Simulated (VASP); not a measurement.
# TaBi (P1) in VASP: single point with PBE

Aim: the single point of TaBi with PBE.

Program: VASP 6.6.1. These are calculated values, not measurements. Logs are shortened: lines on timing, memory, paths and dates and some standing lists are left out, and cuts for length are marked.

### Step 1. The cell of the first run

The typed cell holds 2 atoms: a = 4.633 Å, b = 4.575 Å, c = 4.531 Å, α = 60.50°, β = 59.92°, γ = 59.70°.

### Step 2. Single point, PBE (atoms moved at random and the cell strained at random)

INCAR reads:

```
ALGO     = Fast           # electronic algorithm
EDIFF    = 1E-7           # SCF threshold, eV
ENCUT    = 520            # plane-wave cutoff, eV
GGA      = PE             # functional
ISIF     = 2              # what is computed and relaxed
ISMEAR   = 0              # smearing method
LASPH    = True           # aspherical terms in the spheres
LCHARG   = False          # write CHGCAR
LREAL    = False          # projectors in reciprocal space
LWAVE    = False          # write WAVECAR
NBANDS   = 20             # bands
NELM     = 60             # most SCF steps
PREC     = Accurate       # precision mode
SIGMA    = 0.05           # smearing width, eV
```

KPOINTS reads:

```
k-points
0
Gamma
  10 10 10
```

POSCAR reads:

```
TaBi
1.0
   -0.0194602930      3.2630025057      3.2895332383
    3.1971343094     -0.0024173218      3.2724902670
    3.1792458285      3.2280710535      0.0154711591
Ta Bi
1 1
Direct
    0.0227675634     -0.0173002612      0.0090955147
    0.2272324366      0.2673002612      0.2409044853
```

Potentials or basis: VASP PAW PBE potentials, release 64 (Ta_pv, Bi_d).

Launch:

```sh
$ cat potpaw_PBE.64/Ta_pv/POTCAR potpaw_PBE.64/Bi_d/POTCAR > POTCAR
$ mpirun -np 1 vasp_std > vasp.out
```

OUTCAR:

```text
EDIFF = 1E-7
   ENCUT = 520
   GGA = PE
   ISIF = 2
   ISMEAR = 0
   LASPH = True
   LREAL = False
   NELM = 60
   PREC = Accurate

 ion  position               nearest neighbor table
   1  0.023  0.983  0.009-   2 2.68   2 2.70   2 2.86   2 3.00
   2  0.227  0.267  0.241-   1 2.68   1 2.70   1 2.86   1 3.00

  Warning from LATTYP: Got some problem with cell dimensions!
  Tried to take original basis but could not verify dimensions!
  LATTYP: Found a triclinic cell.
 ALAT       =     4.5874337717
 B/A-ratio  =     0.9991725869
 C/A-ratio  =     0.9876578927
 COS(alpha) =     0.0151642785
 COS(beta)  =     0.4965636935
 COS(gamma) =     0.5017769164

  Lattice vectors:

 A1 = (  -0.0178884809,   3.2304883753,  -3.2570191079)
 A2 = (  -3.2165946024,   3.2654198275,   0.0170429713)
 A3 = (   3.1792458285,   3.2280710535,   0.0154711591)

Analysis of symmetry for initial positions (statically):
=====================================================================
 Subroutine PRICEL returns:
 Original cell was already a primitive cell.

 Routine SETGRP: Setting up the symmetry group for a
 triclinic supercell.

 Subroutine GETGRP returns: Found  1 space group operations
 (whereof  1 operations were pure point group operations)
 out of a pool of  2 trial point group operations.

The static configuration has the point symmetry C_1 .

Analysis of symmetry for dynamics (positions and initial velocities):
=====================================================================
 Subroutine PRICEL returns:
 Original cell was already a primitive cell.

 Routine SETGRP: Setting up the symmetry group for a
 triclinic supercell.

 Subroutine GETGRP returns: Found  1 space group operations
 (whereof  1 operations were pure point group operations)
 out of a pool of  2 trial point group operations.

The dynamic configuration has the point symmetry C_1 .

 Subroutine INISYM returns: Found  1 space group operations
 (whereof  1 operations are pure point group operations),
 and found     1 'primitive' translations

----------------------------------------------------------------------------------------

                                     Primitive cell

  volume of cell :      67.9678

  direct lattice vectors                    reciprocal lattice vectors
    -0.019460293  3.263002506  3.289533238    -0.155424645  0.152345527  0.151958201
     3.197134309 -0.002417322  3.272490267     0.155490796 -0.153874902  0.153553727
     3.179245829  3.228071053  0.015471159     0.157222958  0.155673215 -0.153487577

  length of vectors
     4.633421304  4.575026359  4.530815172     0.265437893  0.267270687  0.269279863

  position of ions in fractional coordinates (direct lattice)
     0.022767563  0.982699739  0.009095515
     0.227232437  0.267300261  0.240904485

  ion indices of the primitive-cell ions
   primitive index   ion index
                 1           1
                 2           2

----------------------------------------------------------------------------------------

 KPOINTS: k-points

Automatic generation of k-mesh.
 Grid dimensions read from file:
 generate k-points for:   10   10   10

 Generating k-lattice:

  Cartesian coordinates                     Fractional coordinates (reciprocal lattice)
    -0.015542465  0.015234553  0.015195820     0.100000000  0.000000000 -0.000000000
     0.015549080 -0.015387490  0.015355373    -0.000000000  0.100000000 -0.000000000
     0.015722296  0.015567321 -0.015348758     0.000000000  0.000000000  0.100000000

  Length of vectors
     0.026543789  0.026727069  0.026927986

  Shift w.r.t. Gamma in fractional coordinates (k-lattice)
     0.000000000  0.000000000  0.000000000

 Subroutine IBZKPT returns following result:
 ===========================================

 Found    504 irreducible k-points:

 Following reciprocal coordinates:
            Coordinates               Weight
  0.000000  0.000000  0.000000      1.000000
  0.100000  0.000000 -0.000000      2.000000
  0.200000  0.000000 -0.000000      2.000000
  0.300000 -0.000000 -0.000000      2.000000
  0.400000  0.000000  0.000000      2.000000
  0.500000  0.000000 -0.000000      1.000000
[... 16 lines left out ...]
 -0.400000  0.200000  0.000000      2.000000
 -0.300000  0.200000  0.000000      2.000000
 [... further k-points ...]
   k-points           NKPTS =    504   k-points in BZ     NKDIM =    504   number of bands    NBANDS=     20
   number of dos      NEDOS =    301   number of ions     NIONS =      2
   total plane-waves  NPLWV =  46656
   dimension x,y,z NGX =    36 NGY =   36 NGZ =   36
   dimension x,y,z NGXF=    72 NGYF=   72 NGZF=   72
   ions per type =               1   1
   NGX,Y,Z   is equivalent  to a cutoff of  12.92, 13.08, 13.21 a.u.
   NGXF,Y,Z  is equivalent  to a cutoff of  25.83, 26.16, 26.42 a.u.
 SYSTEM =  unknown system
   PREC   = accura    normal or accurate (medium, high low for compatibility)
   ISTART =      0    job   : 0-new  1-cont  2-samecut
   ICHARG =      2    charge: 1-file 2-atom 10-const
   ISPIN  =      1    spin polarized calculation?
   LNONCOLLINEAR =      F non collinear calculations
   LSORBIT =      F    spin-orbit coupling
   LASPH  =      T    aspherical Exc in radial PAW
   ENCUT  =  520.0 eV  38.22 Ry    6.18 a.u.   8.62  8.51  8.42*2*pi/ulx,y,z
   NELM   =     60;   NELMIN=  2; NELMDL= -5     # of ELM steps
   EDIFF  = 0.1E-06   stopping-criterion for ELM
   LREAL  =      F    real-space projection
   EDIFFG = 0.1E-05   stopping-criterion for IOM
   NSW    =      0    number of steps for IOM
   IBRION =     -1    ionic relax: 0-MD 1-quasi-New 2-CG
   NFREE  =      0    steps in history (QN), initial steepest desc. (CG)
   ISIF   =      2    stress and relaxation
   ISYM   =      2    0-nonsym 1-usesym 2-fastsym
   POTIM  = 0.5000    time-step for ionic-motion
   TEBEG  =    0.0;   TEEND  =   0.0 temperature during run
   PSTRESS=    0.0 pullay stress
   NELECT =      26.0000    total number of electrons
   NUPDOWN=      -1.0000    fix difference up-down
   EMIN   =  10.00;   EMAX   =-10.00  energy-range for DOS
   EFERMI =   0.00;   METHOD = LEGACY
   ISMEAR =     0;   SIGMA  =   0.05  broadening in eV -4-tet -1-fermi 0-gaus
   EFERMI_NEDOS =   21; number of points for ismear=-14 and -15
   IALGO  =     68    algorithm
   IMIX   =      4    mixing-type and parameters
     AMIX     =   0.40;   BMIX     =  1.00
     AMIX_MAG =   1.60;   BMIX_MAG =  1.00
  volume/ion in A,a.u.               =      33.98       229.33
  Fermi-wavevector in a.u.,A,eV,Ry     =   1.188406  2.245762 19.215635  1.412309
  Thomas-Fermi vector in A             =   2.324536
   LORBIT       =      0    0 simple, 1 ext, 2 COOP (PROOUT), +10 PAW based schemes
   GGA     = PE    functional components
   LHFCALC =     F    Hartree Fock is set to
   AEXX    =    0.0000 exact exchange contribution
   IVDW    =     0    specifies the selected vdW correction
   LEPSILON=     F    determine dielectric tensor
   LRPA    =     F    only Hartree local field effects (RPA)
 non-spin polarized calculation
 RMM-DIIS sequential band-by-band and
 Gauss-broadening in eV      SIGMA  =   0.05
  energy-cutoff  :      520.00
  volume of cell :       67.97
 maximum number of plane-waves:      1851
   NGX = 17   NGY = 17   NGZ = 17

 number of electron      26.0000001 magnetization

 Free energy of the ion-electron system (eV)
  ---------------------------------------------------
  ext. energy  EPLUGINS =         0.00000000
  ---------------------------------------------------
  free energy    TOTEN  =       -12.27252754 eV

  energy without entropy =      -12.26646934  energy(sigma->0) =      -12.26949844

 E-fermi :   4.2861     XC(G=0):  -9.3744

 val. band max:        4.2859815881   @ k =  -0.2000  -0.4000   0.2000
 cond. band min:       4.2866637288   @ k =  -0.2000  -0.4000   0.4000
 fundamental gap:      0.0006821407
 Fermi energy:         4.2861280889

 k-point     1 :       0.0000    0.0000    0.0000
  band No.  band energies     occupation
      1     -31.1311      2.00000
      2     -31.1213      2.00000
      3     -31.0975      2.00000
      4     -18.2715      2.00000
      5     -18.2609      2.00000
      6     -18.2586      2.00000
[... 12 lines left out ...]
     19      10.2120      0.00000
     20      10.5743      0.00000

 k-point     2 :       0.1000    0.0000   -0.0000
  band No.  band energies     occupation
      1     -31.1314      2.00000
      2     -31.1215      2.00000
      3     -31.0976      2.00000
      4     -18.2724      2.00000
      5     -18.2611      2.00000
      6     -18.2587      2.00000
[... 12 lines left out ...]
     19      10.0517      0.00000
     20      10.6119      0.00000

 k-point     3 :       0.2000    0.0000   -0.0000
  band No.  band energies     occupation
      1     -31.1321      2.00000
      2     -31.1222      2.00000
      3     -31.0980      2.00000
      4     -18.2748      2.00000
      5     -18.2613      2.00000
      6     -18.2590      2.00000
[... 12 lines left out ...]
     19      10.0950      0.00000
     20      11.0445      0.00000

 k-point     4 :       0.3000   -0.0000   -0.0000
  band No.  band energies     occupation
      1     -31.1331      2.00000
      2     -31.1229      2.00000
      3     -31.0984      2.00000
      4     -18.2779      2.00000
      5     -18.2614      2.00000
      6     -18.2592      2.00000
[... 12 lines left out ...]
     19      10.5892      0.00000
     20      11.5010      0.00000

 k-point     5 :       0.4000    0.0000    0.0000
  band No.  band energies     occupation
      1     -31.1339      2.00000
      2     -31.1235      2.00000
      3     -31.0987      2.00000
      4     -18.2806      2.00000
      5     -18.2614      2.00000
      6     -18.2591      2.00000
[... 12 lines left out ...]
     19      11.2518      0.00000
     20      11.8001      0.00000
[... 353 lines left out ...]
      6     -18.2632      2.00000
[... 12 lines left out ...]
     19      10.3954      0.00000
     20      11.9520      0.00000

 k-point    22 :       0.5000    0.2000    0.0000
  band No.  band energies     occupation
      1     -31.1329      2.00000
      2     -31.1233      2.00000
      3     -31.1008      2.00000
      4     -18.2819      2.00000
      5     -18.2700      2.00000
      6     -18.2634      2.00000
[... 12 lines left out ...]
     19      11.3880      0.00000
     20      11.9844      0.00000

 k-point    23 :      -0.4000    0.2000    0.0000
  band No.  band energies     occupation
      1     -31.1334      2.00000
      2     -31.1234      2.00000
      3     -31.1004      2.00000
      4     -18.2829      2.00000
      5     -18.2697      2.00000
      6     -18.2634      2.00000
[... 12 lines left out ...]
     19      11.2313      0.00000
     20      12.5110      0.00000

 k-point    24 :      -0.3000    0.2000    0.0000
  band No.  band energies     occupation
      1     -31.1333      2.00000
      2     -31.1232      2.00000
      3     -31.0998      2.00000
      4     -18.2830      2.00000
      5     -18.2689      2.00000
      6     -18.2631      2.00000
[... 12 lines left out ...]
     19      10.5171      0.00000
     20      12.0888      0.00000

 [... further k-points ...]
[... 5 lines left out ...]
  --------------------------------------------------------------------------------------
  -------------------------------------------------------------------------------------
  Total        0.4108679     -0.2621230      0.4930308      0.4324922     -0.7241251      2.9145285
  in kB        9.6852243     -6.1789215     11.6220173     10.1949661    -17.0695117     68.7030141
  external PRESSURE =       5.0427734 kB  Pullay stress =       0.0000000 kB

 VOLUME and BASIS-vectors are now :
 -----------------------------------------------------------------------------
  energy-cutoff  :      520.00
  volume of cell :       67.97
      direct lattice vectors                 reciprocal lattice vectors
    -0.019460293  3.263002506  3.289533238    -0.155424645  0.152345527  0.151958201
     3.197134309 -0.002417322  3.272490267     0.155490796 -0.153874902  0.153553727
     3.179245829  3.228071053  0.015471159     0.157222958  0.155673215 -0.153487577

 POSITION                                       TOTAL-FORCE (eV/Angst)
 -----------------------------------------------------------------------------------
      3.17030      0.10128      3.29091         0.318524     -1.422888     -0.156764
      1.61607      1.51847      1.62595        -0.318524      1.422888      0.156764
 -----------------------------------------------------------------------------------
    total drift:                               -0.000169      0.000291      0.000222

  FREE ENERGIE OF THE ION-ELECTRON SYSTEM (eV)
  ---------------------------------------------------
  free  energy   TOTEN  =       -12.2725275387 eV

  energy  without entropy=      -12.2664693411  energy(sigma->0) =      -12.26949844
```

Run time: 20 min. Hardware: 1 thread of AMD EPYC 7R43 (Zen 3), shared host; peak memory 0.72 GiB.

Results:

| Item | Value |
| --- | --- |
| Free energy | -12.2725 eV |
| Pressure | 0.5 GPa |
| Largest force | 1.467 eV/Å |
| Band gap on the k mesh | zero (bands 13 and 14 overlap by 0.29 eV) |

Forces on the atoms (eV/Å):
```
Ta   0.319 -1.423 -0.157
Bi  -0.319  1.423  0.157
```

Caveat: the cell differs from its parent crystal (atoms moved at random and the cell strained at random); spin-orbit coupling is left out, which moves the levels of the heavy elements; forces of over 1 eV/Å act on the atoms, so gaps and moduli don't describe the material at rest.
